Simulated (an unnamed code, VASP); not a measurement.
## One calculation of Ru, two programs

```
CELL_PARAMETERS angstrom
2.66403 0.00000 0.00000
-1.33202 2.30712 0.00000
0.00000 0.00000 8.55441
ATOMIC_POSITIONS crystal
Ru 0.00000 0.00000 0.00000
Ru 0.00000 0.00000 0.50000
Ru 0.33333 0.66667 0.25000
Ru 0.66667 0.33333 0.75000
```

Alike in both runs: functional LDA; k mesh 13 × 13 × 4; occupations fermi-dirac, width 0.1 eV; no spin polarisation.

The unnamed code relaxed the structure, and its values are those at the end. VASP's run is a single point on that final structure, the one shown.

|  | VASP | unnamed code |
| --- | --- | --- |
| version | VASP 6.6.1 | unnamed code |
| potentials or method | VASP PAW LDA potentials, release 64 (Ru_pv), cutoff 520 eV | plane waves (420 eV) with PAW, scalar-relativistic |
| valence electrons in the cell | 56 | 64 |

The unnamed code gave:

- pressure (GPa): 0.0

Question: Which values does VASP return?

Answer: Pressure (GPa): 1.0.

LDA's correlation is that of Perdew and Zunger in VASP and of Perdew and Wang (1992) in the unnamed code. VASP's potentials hold 56 valence electrons a cell and the unnamed code's 64, so a difference there can come from the potentials and not from the codes.
